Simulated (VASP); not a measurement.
Wanted: the native input for a VASP 6.6.1 run.

- Task: relaxation of cell and atoms
- Functional: PBEsol
- Potentials or basis: VASP PAW PBE potentials, release 64 (Mn_pv, Sb)
- Cutoff: 600 eV
- k mesh: 6 × 6 × 6
- Occupations: gaussian, width 0.1 eV
- Spin: collinear spin
- Starting moments: [2.98, 2.98, 2.98, -0.17] μB
- Dipole correction: no
- Further INCAR settings: ALGO = Fast; EDIFF = 1e-07; IBRION = 2; EDIFFG = -0.05; NSW = 100; ISIF = 3

The structure of Mn3Sb lies in POSCAR:

```
Mn3Sb
1.0
    4.0017000000      0.0000000000      0.0000000000
    0.0000000000      4.0017000000      0.0000000000
    0.0000000000      0.0000000000      4.0017000000
Mn Sb
3 1
Direct
    0.0000000000      0.5000000000      0.5000000000
    0.5000000000      0.0000000000      0.5000000000
    0.5000000000      0.5000000000      0.0000000000
    0.0000000000      0.0000000000      0.0000000000
```

These files were run (other wordings do the same):

INCAR

```
  PREC = Accurate
  ENCUT = 600
  EDIFF = 1E-7
  ISMEAR = 0
  SIGMA = 0.1
  LREAL = F
  LASPH = T
  NELM = 150
  ALGO = Fast
  ISIF = 3
  LWAVE = F
  LCHARG = F
  ISPIN = 2
  MAGMOM = 2.98 2.98 2.98 -0.17
  LORBIT = 11
  LMAXMIX = 4
  GGA = PS
  IBRION = 2
  NSW = 100
  EDIFFG = -0.05
```

KPOINTS

```
regular mesh
0
Gamma
  6 6 6
```

Potentials or basis: VASP PAW PBE potentials, release 64 (Mn_pv, Sb).

The run is started by

```sh
$ cat potpaw_PBE.64/Mn_pv/POTCAR potpaw_PBE.64/Sb/POTCAR > POTCAR
$ mpirun -np 1 vasp_std > vasp.out
```

Results of the run:

```json
{
 "Relaxed volume": "13.28 Å³/atom",
 "Relaxed cell": "a = 3.759 Å, b = 3.759 Å, c = 3.759 Å, α = 90.00°, β = 90.00°, γ = 90.00°",
 "Space group after relaxing (to 0.1 Å)": "Pm-3m (No. 221)",
 "Energy gained by relaxing": "220.6 meV/atom",
 "Ionic steps": "5",
 "Pressure after relaxing": "0.0 GPa",
 "Band gap on the k mesh": "zero (filled and empty bands overlap)",
 "Net moment": "6.02 μB per cell",
 "Site moments": "Mn +1.99; Sb -0.09 μB",
 "Valence electrons inside the program's atomic spheres": "Mn 11.82; Sb 2.60"
}
```

Caveat: the volume moved by over 15 % at a fixed basis, so the end points are rough; the PAW data sets were made with another functional, which shifts forces and pressure a little; spin-orbit coupling is left out, which moves the levels of the heavy elements.

Run time: 7.9 min on 1 thread of Intel(R) Xeon(R) Platinum 8259CL CPU @ 2.50GHz (Skylake/Cascade Lake) (shared host), peak memory 0.25 GiB.
